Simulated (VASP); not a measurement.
A run of VASP 6.6.1 is set up as follows.

The input INCAR:

```
SYSTEM = Ti
ALGO = All
EDIFF = 1E-6
ENCUT = 550
GGA_COMPAT = .FALSE.
ISEARCH = 1
ISIF = 2
ISMEAR = 0
KPAR = 4
LASPH = .TRUE.
LCHARG = .FALSE.
LREAL = .FALSE.
LWAVE = .FALSE.
NBANDS = 25
NELM = 300
PREC = Accurate
SIGMA = 0.1
```

The input KPOINTS:

```
k-points
0
G
  12 12 14
  0 0 0
```

The input POSCAR:

```
Ti
1.0
    4.4970419783      0.0000000028      0.0000000000
   -2.2485209915      3.8945525937      0.0000000000
    0.0000000000      0.0000000000      2.7953170378
Ti
3
Direct
    0.0000000000      0.0000000000      0.0000000000
    0.3333333333      0.6666666667      0.5000000000
    0.6666666667      0.3333333333      0.5000000000
```

Potentials or basis: VASP PAW LDA potentials, release 64 (Ti_sv).

The run is started by

```sh
$ cat potpaw_LDA.64/Ti_sv/POTCAR > POTCAR
$ mpirun -np 4 vasp_std > vasp.out
```

Question: Predict the band gap on the k mesh.

Answer: Zero (bands 18 and 19 overlap by 0.35 eV).

Question: What does it give for the pressure?

Answer: -3.6 GPa.

Caveat: the cell stands under tension.

Cost: the LDA single point behind this (3 atoms in its input) took 56 s of wall time on 4 MPI ranks of Intel Xeon Platinum 8259CL (Skylake/Cascade Lake). The host was shared with other jobs.
